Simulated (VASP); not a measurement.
# Ta in VASP: single point with PBE

Aim: the single point of Ta with PBE.

Everything below comes from runs of VASP 6.6.1. Logs are shortened: lines on timing, memory, paths and dates and some standing lists are left out, and cuts for length are marked.

## Step 1: The cell of the first run

The cell holds a slab with vacuum, 6 atoms: a = 2.902 Å, b = 2.902 Å, c = 28.849 Å, α = 90.00°, β = 90.00°, γ = 120.00°.

## Step 2: Single point, PBE

The input, INCAR:

```
SYSTEM = Ta
PREC = Accurate ; ENCUT = 400
EDIFF = 1E-6 ; ISMEAR = -1
SIGMA = 0.05 ; LREAL = .FALSE.
LASPH = .TRUE. ; NELM = 120
ALGO = Normal ; ISIF = 2
LWAVE = .FALSE. ; LCHARG = .TRUE.
LDIPOL = .TRUE. ; IDIPOL = 3
DIPOL = 0.5 0.5 0.500 ; GGA = PE
LELF = .TRUE. ; LVHAR = .TRUE.
LVACPOTAV = .TRUE. ; NBANDS = 42
GGA_COMPAT = .FALSE. ; NELMDL = -8
```

The input, KPOINTS:

```
Automatic mesh
0
G
  16 16 1
  0 0 0
```

The input, POSCAR:

```
Ta
1.0
    2.9016925050      0.0000000000      0.0000000000
   -1.4508462525      2.5129394233      0.0000000000
    0.0000000000      0.0000000000     28.8490000000
Ta
6
Direct
    0.8333333330      0.1666666670      0.2773059274
    0.1666666670      0.8333333330      0.3663835564
    0.8333333330      0.1666666670      0.4554611855
    0.1666666670      0.8333333330      0.5445388145
    0.8333333330      0.1666666670      0.6336164436
    0.1666666670      0.8333333330      0.7226940726
```

Potentials or basis: VASP PAW PBE potentials, release 64 (Ta_pv).

The run is started by

```sh
$ cat potpaw_PBE.64/Ta_pv/POTCAR > POTCAR
$ mpirun -np 1 vasp_std > vasp.out
```

OUTCAR:

```text
SYSTEM = Ta
   PREC = Accurate
   ENCUT = 400
   EDIFF = 1E-6
   ISMEAR = -1
   LREAL = .FALSE.
   LASPH = .TRUE.
   NELM = 120
   ISIF = 2
   GGA = PE
   NELMDL = -8

 ion  position               nearest neighbor table
   1  0.833  0.167  0.277-   2 3.07   2 3.07   2 3.07
   2  0.167  0.833  0.366-   1 3.07   1 3.07   3 3.07   3 3.07   1 3.07   3 3.07
   3  0.833  0.167  0.455-   4 3.07   4 3.07   2 3.07   2 3.07   4 3.07   2 3.07
   4  0.167  0.833  0.545-   3 3.07   3 3.07   5 3.07   5 3.07   3 3.07   5 3.07
   5  0.833  0.167  0.634-   6 3.07   6 3.07   4 3.07   4 3.07   6 3.07   4 3.07
   6  0.167  0.833  0.723-   5 3.07   5 3.07   5 3.07

  LATTYP: Found a hexagonal cell.
 ALAT       =     2.9016925050
 C/A-ratio  =     9.9421285854

  Lattice vectors:

 A1 = (   2.9016925050,   0.0000000000,   0.0000000000)
 A2 = (  -1.4508462525,   2.5129394233,   0.0000000000)
 A3 = (   0.0000000000,   0.0000000000,  28.8490000000)

Analysis of symmetry for initial positions (statically):
=====================================================================
 Subroutine PRICEL returns:
 Original cell was already a primitive cell.

 Routine SETGRP: Setting up the symmetry group for a
 hexagonal supercell.

 Subroutine GETGRP returns: Found 12 space group operations
 (whereof  4 operations were pure point group operations)
 out of a pool of 24 trial point group operations.

The static configuration has the point symmetry C_2h.
 The point group associated with its full space group is D_3d.

Analysis of symmetry for dynamics (positions and initial velocities):
=====================================================================
 Subroutine PRICEL returns:
 Original cell was already a primitive cell.

 Routine SETGRP: Setting up the symmetry group for a
 hexagonal supercell.

 Subroutine GETGRP returns: Found 12 space group operations
 (whereof  4 operations were pure point group operations)
 out of a pool of 24 trial point group operations.

The dynamic configuration has the point symmetry C_2h.
 The point group associated with its full space group is D_3d.

 Subroutine INISYM returns: Found 12 space group operations
 (whereof  4 operations are pure point group operations),
 and found     1 'primitive' translations

[... 101 lines left out ...]
   NELM   =    120;   NELMIN=  2; NELMDL= -8     # of ELM steps
   EDIFF  = 0.1E-05   stopping-criterion for ELM
   LREAL  =      F    real-space projection
   EDIFFG = 0.1E-04   stopping-criterion for IOM
   NSW    =      0    number of steps for IOM
   IBRION =     -1    ionic relax: 0-MD 1-quasi-New 2-CG
   NFREE  =      0    steps in history (QN), initial steepest desc. (CG)
   ISIF   =      2    stress and relaxation
   ISYM   =      2    0-nonsym 1-usesym 2-fastsym
   POTIM  = 0.5000    time-step for ionic-motion
   TEBEG  =    0.0;   TEEND  =   0.0 temperature during run
   PSTRESS=    0.0 pullay stress
   NELECT =      66.0000    total number of electrons
   NUPDOWN=      -1.0000    fix difference up-down
   EMIN   =  10.00;   EMAX   =-10.00  energy-range for DOS
   EFERMI =   0.00;   METHOD = LEGACY
   ISMEAR =    -1;   SIGMA  =   0.05  broadening in eV -4-tet -1-fermi 0-gaus
   EFERMI_NEDOS =   21; number of points for ismear=-14 and -15
   IALGO  =     38    algorithm
   IMIX   =      4    mixing-type and parameters
     AMIX     =   0.40;   BMIX     =  1.00
     AMIX_MAG =   1.60;   BMIX_MAG =  1.00
  volume/ion in A,a.u.               =      35.06       236.60
  Fermi-wavevector in a.u.,A,eV,Ry     =   1.112418  2.102166 16.836859  1.237474
  Thomas-Fermi vector in A             =   2.248992
   LORBIT       =      0    0 simple, 1 ext, 2 COOP (PROOUT), +10 PAW based schemes
   GGA     = PE    functional components
   LHFCALC =     F    Hartree Fock is set to
   AEXX    =    0.0000 exact exchange contribution
   IVDW    =     0    specifies the selected vdW correction
   LEPSILON=     F    determine dielectric tensor
   LRPA    =     F    only Hartree local field effects (RPA)
 non-spin polarized calculation
  energy-cutoff  :      400.00
  volume of cell :      210.36
 maximum number of plane-waves:      3863
 NGX is ok and might be reduce to    20

 dipolmoment           0.000000      0.000000     -0.000000 electrons x Angstroem

 number of electron      66.0000015 magnetization

 dipolmoment           0.000000      0.000000      0.000000 electrons x Angstroem

 Free energy of the ion-electron system (eV)
  ---------------------------------------------------
  ext. energy  EPLUGINS =         0.00000000
  ---------------------------------------------------
  free energy    TOTEN  =       -67.22781628 eV

  energy without entropy =      -67.14600005  energy(sigma->0) =      -67.18690816

 E-fermi :   0.7659     XC(G=0):  -7.3368

 val. band max:        0.7526328332   @ k =   0.4375   0.0000   0.0000
 cond. band min:       0.7783173646   @ k =   0.2500   0.1875   0.0000
 fundamental gap:      0.0256845314
 Fermi energy:         0.7658880015

 k-point     1 :       0.0000    0.0000    0.0000
  band No.  band energies     occupation
      1     -33.7897      2.00000
      2     -33.7167      2.00000
      3     -33.5769      2.00000
      4     -33.3801      2.00000
      5     -33.1768      2.00000
      6     -33.0297      2.00000
[... 1069 lines left out ...]
     41       3.0009      0.00000
     42       3.1518      0.00000

 [... further k-points ...]
[... 5 lines left out ...]
  --------------------------------------------------------------------------------------
  -------------------------------------------------------------------------------------
  Total       -3.4324685     -3.4324685     -1.3094054      0.0000000     -0.0000000      0.0000000
  in kB      -26.1428521    -26.1428521     -9.9728786      0.0000000     -0.0000000      0.0000000
  external PRESSURE =     -20.7528609 kB  Pullay stress =       0.0000000 kB

 VOLUME and BASIS-vectors are now :
 -----------------------------------------------------------------------------
  energy-cutoff  :      400.00
  volume of cell :      210.36
      direct lattice vectors                 reciprocal lattice vectors
     2.901692505  0.000000000  0.000000000     0.344626454  0.198970176  0.000000000
    -1.450846253  2.512939423  0.000000000     0.000000000  0.397940353  0.000000000
     0.000000000  0.000000000 28.849000000     0.000000000  0.000000000  0.034663247

 POSITION                                       TOTAL-FORCE (eV/Angst)
 -----------------------------------------------------------------------------------
      2.17627      0.41882      8.00000        -0.000000      0.000000      0.245630
     -0.72542      2.09412     10.56980         0.000000      0.000000     -0.262454
      2.17627      0.41882     13.13960         0.000000      0.000000      0.038987
     -0.72542      2.09412     15.70940        -0.000000     -0.000000     -0.038987
      2.17627      0.41882     18.27920         0.000000     -0.000000      0.262454
     -0.72542      2.09412     20.84900         0.000000      0.000000     -0.245630
 -----------------------------------------------------------------------------------
    total drift:                                0.000000      0.000000     -0.000000

  FREE ENERGIE OF THE ION-ELECTRON SYSTEM (eV)
  ---------------------------------------------------
  free  energy   TOTEN  =       -67.2278162795 eV

  energy  without entropy=      -67.1460000467  energy(sigma->0) =      -67.18690816

 vacuum level on the upper side and lower side of the slab         5.722         5.722
```

OSZICAR:

```text
N       E                     dE             d eps       ncg     rms          rms(c)
DAV:   1     0.521719036630E+03    0.52172E+03   -0.34008E+04  3184   0.121E+03
DAV:   2    -0.474081220616E+02   -0.56913E+03   -0.55463E+03  2876   0.373E+02
DAV:   3    -0.702318456936E+02   -0.22824E+02   -0.21499E+02  3304   0.654E+01
[... 22 lines left out ...]
DAV:  26    -0.672277733327E+02   -0.18156E-04   -0.86218E-07  1832   0.317E-03    0.212E-03
DAV:  27    -0.672278009482E+02   -0.27615E-04   -0.75894E-07  1810   0.272E-03    0.676E-04
DAV:  28    -0.672278101996E+02   -0.92514E-05   -0.19879E-07  1652   0.109E-03    0.503E-04
DAV:  29    -0.672278156048E+02   -0.54053E-05   -0.20256E-07  1626   0.982E-04    0.351E-04
DAV:  30    -0.672278162795E+02   -0.67472E-06   -0.36288E-08  1454   0.784E-04
   1 F= -.67227816E+02 E0= -.67186908E+02  d E =-.818162E-01
```

It took 11 min on 1 thread of Intel Xeon 8259CL, shared host; peak memory 0.33 GiB.

What came out:

```yaml
Free_energy: -67.2278 eV
Largest_force: 0.262 eV/Å
Band_gap_on_the_k_mesh: zero (bands 33 and 34 overlap by 1.15 eV)
```

Forces on the atoms (eV/Å):
```
Ta   0.000  0.000  0.246
Ta   0.000  0.000 -0.262
Ta   0.000  0.000  0.039
Ta   0.000  0.000 -0.039
Ta   0.000  0.000  0.262
Ta   0.000  0.000 -0.246
```

Caveat: spin-orbit coupling is left out, which moves the levels of the heavy elements.

The gap in the log of VASP goes by the Fermi energy; the results here count the filled bands.